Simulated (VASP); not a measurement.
Here is a VASP 6.6.1 calculation.

The input INCAR:

```
ALGO = Normal
EDIFF = 1E-6
ENCUT = 520
GGA = PS
ISIF = 2
ISMEAR = -1
LASPH = True
LCHARG = False
LREAL = Auto
LWAVE = False
NBANDS = 76
NELM = 60
PREC = Accurate
SIGMA = 0.05
```

KPOINTS

```
k-points
0
Gamma
  4 3 1
```

Contents of POSCAR:

```
Al5Si4P5
1.0
    2.7350000000     -2.7350000000      0.0000000000
    0.0000000000      0.0000000000      5.4700000000
  -19.0798820000    -19.0798820000      0.0000000000
Al Si P
10 8 10
Direct
    0.0066830000      0.0043980000      0.8548480000
    0.9884160000      0.0020130000      0.5676830000
    0.0119710000      0.0124950000      0.2815800000
    0.9872910000      0.0009210000      0.7163000000
    0.9980340000      0.9935900000      0.4274570000
    0.5139230000      0.5022990000      0.7846120000
    0.5105580000      0.5106820000      0.5005240000
    0.4792210000      0.5038240000      0.9301470000
    0.5009850000      0.4925010000      0.6413240000
    0.4868910000      0.4848170000      0.3537230000
    0.0050530000      0.9976730000      0.9984330000
    0.0074580000      0.2498370000      0.2161280000
    0.0022930000      0.9969940000      0.1388120000
    0.9949170000      0.2489950000      0.0710800000
    0.4976870000      0.4916320000      0.2133820000
    0.5091840000      0.7451680000      0.1430440000
    0.5077020000      0.4941540000      0.0710520000
    0.5116630000      0.7567510000      0.0042800000
    0.0080320000      0.2496970000      0.7857850000
    0.9936860000      0.2528060000      0.4993470000
    0.0062040000      0.2425840000      0.9265890000
    0.0045110000      0.2479220000      0.6408430000
    0.9912010000      0.2362700000      0.3563830000
    0.5017060000      0.7573350000      0.7142360000
    0.5111330000      0.7417720000      0.4283580000
    0.4948690000      0.7577730000      0.8568260000
    0.5038790000      0.7519070000      0.5697960000
    0.5002460000      0.7517850000      0.2857290000
```

Potentials or basis: VASP PAW PBE potentials, release 64 (Al, Si, P).

Run with:

```bash
$ cat potpaw_PBE.64/Al/POTCAR potpaw_PBE.64/Si/POTCAR potpaw_PBE.64/P/POTCAR > POTCAR
$ mpirun -np 1 vasp_std > vasp.out
```

Task: What does it give for the pressure?

Result: 0.5 GPa.

Task: What does it give for the band gap on the k mesh?

Result: 0.67 eV (least direct gap 0.73 eV).

Task: What does it give for the largest force?

Result: 3.293 eV/Å.

Stress tensor (GPa, compression positive):
```
0.65 0.15 1.29
0.15 0.72 0.74
1.29 0.74 0.22
```

Caveat: the PAW data sets were made with another functional, which shifts forces and pressure a little.

Cost: the PBEsol single point behind this (28 atoms in its input) took 13 min (wall time) on one MPI rank of virtual AMD Turin. The host was shared, so the time is rough.
